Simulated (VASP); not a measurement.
# MgS in VASP: further runs, part 2 of 2

VASP 6.6.1. Earlier steps stand in the parts before.

### 3 Single point, PBE

This run uses another cell than the first one, of 20.54 Å³/atom.

Input file INCAR:

```
PREC     = Accurate       # precision mode
ENCUT    = 520            # plane-wave cutoff, eV
EDIFF    = 1E-6           # SCF threshold, eV
ISMEAR   = 1              # smearing method
SIGMA    = 0.0433         # smearing width, eV
LREAL    = F              # projectors in reciprocal space
LASPH    = T              # aspherical terms in the spheres
NELM     = 120            # most SCF steps
ALGO     = Normal         # electronic algorithm
ISIF     = 2              # what is computed and relaxed
LWAVE    = F              # write WAVECAR
LCHARG   = T              # write CHGCAR
GGA      = PE             # functional
LELF     = T              # ELF
LVHAR    = T            
NBANDS   = 16             # bands
GGA_COMPAT= F            
NELMDL   = -8
```

Input file KPOINTS:

```
regular mesh
0
Gamma
  5 5 5
```

Input file POSCAR:

```
MgS
1.0
    0.0000000000      2.6016500000      2.6016500000
    2.6016500000      0.0000000000      2.6016500000
    5.7806502692      5.7806502692     -0.5773502692
Mg S
2 2
Direct
    0.0000000000      0.0000000000      0.0000000000
    0.0475629688      0.0475629688      0.4286555469
    0.5237814844      0.5237814844      0.2143277734
    0.5713444531      0.5713444531      0.6429833203
```

Potentials or basis: VASP PAW PBE potentials, release 64 (Mg, S).

Launch:

```
$ cat potpaw_PBE.64/Mg/POTCAR potpaw_PBE.64/S/POTCAR > POTCAR
$ mpirun -np 1 vasp_std > vasp.out
```

OUTCAR:

```text
PREC = Accurate
   ENCUT = 520
   EDIFF = 1E-6
   ISMEAR = 1
   LREAL = F
   LASPH = T
   NELM = 120
   ISIF = 2
   GGA = PE
   NELMDL = -8

 ion  position               nearest neighbor table
   1  0.000  0.000  0.000-   3 2.60   3 2.60   3 2.60
   2  0.048  0.048  0.429-   4 2.60   4 2.60   3 2.60   4 2.60   3 2.60   3 2.60
   3  0.524  0.524  0.214-   1 2.60   1 2.60   1 2.60   2 2.60   2 2.60   2 2.60
   4  0.571  0.571  0.643-   2 2.60   2 2.60   2 2.60

  LATTYP: Found a trigonal (rhomboedric) cell.
 ALAT       =     7.3231142937
 COS(alpha) =     0.8737864110

  Lattice vectors:

 A1 = (   5.7806502692,   3.1790002692,  -3.1790002692)
 A2 = (   3.1790002692,   3.1790002692,  -5.7806502692)
 A3 = (   3.1790002692,   5.7806502692,  -3.1790002692)

Analysis of symmetry for initial positions (statically):
=====================================================================
 Subroutine PRICEL returns:
 Original cell was already a primitive cell.

 Routine SETGRP: Setting up the symmetry group for a
 trigonal (rhombohedral) supercell.

 Subroutine GETGRP returns: Found  6 space group operations
 (whereof  6 operations were pure point group operations)
 out of a pool of 12 trial point group operations.

The static configuration has the point symmetry C_3v.

Analysis of symmetry for dynamics (positions and initial velocities):
=====================================================================
 Subroutine PRICEL returns:
 Original cell was already a primitive cell.

 Routine SETGRP: Setting up the symmetry group for a
 trigonal (rhombohedral) supercell.

 Subroutine GETGRP returns: Found  6 space group operations
 (whereof  6 operations were pure point group operations)
 out of a pool of 12 trial point group operations.

The dynamic configuration has the point symmetry C_3v.

 Subroutine INISYM returns: Found  6 space group operations
 (whereof  6 operations are pure point group operations),
 and found     1 'primitive' translations

----------------------------------------------------------------------------------------

                                     Primitive cell

  volume of cell :      82.1615

  direct lattice vectors                    reciprocal lattice vectors
     0.000000000  2.601650000  2.601650000    -0.183044804  0.201326652  0.183044804
     2.601650000  0.000000000  2.601650000     0.201326652 -0.183044804  0.183044804
     5.780650269  5.780650269 -0.577350269     0.082381478  0.082381478 -0.082381478

  length of vectors
     3.679288715  3.679288715  8.195435828     0.327937832  0.327937832  0.142688906

  position of ions in fractional coordinates (direct lattice)
     0.000000000  0.000000000  0.000000000
     0.047562969  0.047562969  0.428655547
     0.523781484  0.523781484  0.214327773
     0.571344453  0.571344453  0.642983320

  ion indices of the primitive-cell ions
   primitive index   ion index
                 1           1
                 2           2
                 3           3
                 4           4

----------------------------------------------------------------------------------------

 KPOINTS: regular mesh

Automatic generation of k-mesh.
 Grid dimensions read from file:
 generate k-points for:    5    5    5

 Generating k-lattice:

  Cartesian coordinates                     Fractional coordinates (reciprocal lattice)
    -0.036608961  0.040265330  0.036608961     0.200000000  0.000000000 -0.000000000
     0.040265330 -0.036608961  0.036608961     0.000000000  0.200000000 -0.000000000
     0.016476296  0.016476296 -0.016476296     0.000000000  0.000000000  0.200000000

  Length of vectors
     0.065587566  0.065587566  0.028537781

  Shift w.r.t. Gamma in fractional coordinates (k-lattice)
     0.000000000  0.000000000  0.000000000

 Subroutine IBZKPT returns following result:
 ===========================================

 Found     19 irreducible k-points:

 Following reciprocal coordinates:
            Coordinates               Weight
  0.000000  0.000000  0.000000      1.000000
  0.200000  0.000000 -0.000000      6.000000
  0.400000  0.000000 -0.000000      6.000000
  0.200000  0.200000 -0.000000      6.000000
  0.400000  0.200000 -0.000000     12.000000
 -0.400000  0.200000 -0.000000     12.000000
[... 11 lines left out ...]
  0.000000  0.000000  0.400000      2.000000
  0.400000  0.000000  0.400000      6.000000
   k-points           NKPTS =     19   k-points in BZ     NKDIM =     19   number of bands    NBANDS=     16
   number of dos      NEDOS =    301   number of ions     NIONS =      4
   total plane-waves  NPLWV =  50176
   dimension x,y,z NGX =    28 NGY =   28 NGZ =   64
   dimension x,y,z NGXF=    56 NGYF=   56 NGZF=  128
   ions per type =               2   2
   NGX,Y,Z   is equivalent  to a cutoff of  12.65, 12.65, 12.98 a.u.
   NGXF,Y,Z  is equivalent  to a cutoff of  25.30, 25.30, 25.97 a.u.
 SYSTEM =  unknown system
   PREC   = accura    normal or accurate (medium, high low for compatibility)
   ISTART =      0    job   : 0-new  1-cont  2-samecut
   ICHARG =      2    charge: 1-file 2-atom 10-const
   ISPIN  =      1    spin polarized calculation?
   LNONCOLLINEAR =      F non collinear calculations
   LSORBIT =      F    spin-orbit coupling
   LASPH  =      T    aspherical Exc in radial PAW
   ENCUT  =  520.0 eV  38.22 Ry    6.18 a.u.   6.84  6.84 15.24*2*pi/ulx,y,z
   NELM   =    120;   NELMIN=  2; NELMDL= -8     # of ELM steps
   EDIFF  = 0.1E-05   stopping-criterion for ELM
   LREAL  =      F    real-space projection
   EDIFFG = 0.1E-04   stopping-criterion for IOM
   NSW    =      0    number of steps for IOM
   IBRION =     -1    ionic relax: 0-MD 1-quasi-New 2-CG
   NFREE  =      0    steps in history (QN), initial steepest desc. (CG)
   ISIF   =      2    stress and relaxation
   ISYM   =      2    0-nonsym 1-usesym 2-fastsym
   POTIM  = 0.5000    time-step for ionic-motion
   TEBEG  =    0.0;   TEEND  =   0.0 temperature during run
   PSTRESS=    0.0 pullay stress
   NELECT =      16.0000    total number of electrons
   NUPDOWN=      -1.0000    fix difference up-down
   EMIN   =  10.00;   EMAX   =-10.00  energy-range for DOS
   EFERMI =   0.00;   METHOD = LEGACY
   ISMEAR =     1;   SIGMA  =   0.04  broadening in eV -4-tet -1-fermi 0-gaus
   EFERMI_NEDOS =   21; number of points for ismear=-14 and -15
   IALGO  =     38    algorithm
   IMIX   =      4    mixing-type and parameters
     AMIX     =   0.40;   BMIX     =  1.00
     AMIX_MAG =   1.60;   BMIX_MAG =  1.00
  volume/ion in A,a.u.               =      20.54       138.61
  Fermi-wavevector in a.u.,A,eV,Ry     =   0.948911  1.793182 12.251120  0.900432
  Thomas-Fermi vector in A             =   2.077144
   LORBIT       =      0    0 simple, 1 ext, 2 COOP (PROOUT), +10 PAW based schemes
   GGA     = PE    functional components
   LHFCALC =     F    Hartree Fock is set to
   AEXX    =    0.0000 exact exchange contribution
   IVDW    =     0    specifies the selected vdW correction
   LEPSILON=     F    determine dielectric tensor
   LRPA    =     F    only Hartree local field effects (RPA)
 non-spin polarized calculation
 Methfessel and Paxton  Order N= 1 SIGMA  =   0.04
  energy-cutoff  :      520.00
  volume of cell :       82.16
 maximum number of plane-waves:      2222
   NGX = 13   NGY = 13   NGZ = 31

 number of electron      16.0000000 magnetization

 Free energy of the ion-electron system (eV)
  ---------------------------------------------------
  ext. energy  EPLUGINS =         0.00000000
  ---------------------------------------------------
  free energy    TOTEN  =       -15.63945432 eV

  energy without entropy =      -15.63966722  energy(sigma->0) =      -15.63952529

 E-fermi :   3.9535     XC(G=0):  -9.0375

 val. band max:        3.9239275739   @ k =   0.0000   0.0000   0.0000
 cond. band min:       4.2202717289   @ k =   0.0000   0.0000   0.0000
 fundamental gap:      0.2963441550
 Fermi energy:         3.9535330313

 k-point     1 :       0.0000    0.0000    0.0000
  band No.  band energies     occupation
      1     -10.3942      2.00000
      2      -7.8995      2.00000
      3      -2.1709      2.00000
      4       1.4106      2.00000
      5       1.4106      2.00000
      6       1.9808      2.00000
[... 338 lines left out ...]
      3      -2.0727      2.00000
      4      -0.7086      2.00000
      5       0.6024      2.00000
      6       0.6063      2.00000
[... 8 lines left out ...]
     15      10.9129      0.00000
     16      11.8036      0.00000

------------------------ aborting loop because EDIFF is reached ----------------------------------------

  FORCE on cell =-STRESS in cart. coord.  units (eV):
  Direction    XX          YY          ZZ          XY          YZ          ZX
  --------------------------------------------------------------------------------------
  -------------------------------------------------------------------------------------
  Total       -2.0084313     -2.0084313     -2.0084313     -2.5216927      2.5216927      2.5216927
  in kB      -39.1651140    -39.1651140    -39.1651140    -49.1738923     49.1738923     49.1738923
  external PRESSURE =     -39.1651140 kB  Pullay stress =       0.0000000 kB

 VOLUME and BASIS-vectors are now :
 -----------------------------------------------------------------------------
  energy-cutoff  :      520.00
  volume of cell :       82.16
      direct lattice vectors                 reciprocal lattice vectors
     0.000000000  2.601650000  2.601650000    -0.183044804  0.201326652  0.183044804
     2.601650000  0.000000000  2.601650000     0.201326652 -0.183044804  0.183044804
     5.780650269  5.780650269 -0.577350269     0.082381478  0.082381478 -0.082381478

 POSITION                                       TOTAL-FORCE (eV/Angst)
 -----------------------------------------------------------------------------------
      0.00000      0.00000      0.00000        -0.616937     -0.616937      0.616937
      2.60165      2.60165      0.00000         1.089489      1.089489     -1.089489
      2.60165      2.60165      2.60165        -0.830345     -0.830345      0.830345
      5.20330      5.20330      2.60165         0.357792      0.357792     -0.357792
 -----------------------------------------------------------------------------------
    total drift:                                0.000159      0.000159     -0.000157

  FREE ENERGIE OF THE ION-ELECTRON SYSTEM (eV)
  ---------------------------------------------------
  free  energy   TOTEN  =       -15.6394543181 eV

  energy  without entropy=      -15.6396672239  energy(sigma->0) =      -15.63952529
```

Wall time 53 s (1 thread of Intel Xeon 8481C, shared host); peak memory 0.21 GiB.

Results:

| Item | Value |
| --- | --- |
| Free energy | -15.6395 eV |
| Largest force | 1.887 eV/Å |
| Band gap on the k mesh | 0.30 eV |

Forces in eV/Å, atoms in the order of the input:
```
Mg  -0.617 -0.617  0.617
Mg   1.089  1.089 -1.089
S   -0.830 -0.830  0.830
S    0.358  0.358 -0.358
```

Caveat: semilocal functionals underestimate gaps, and a narrow one can read as zero.
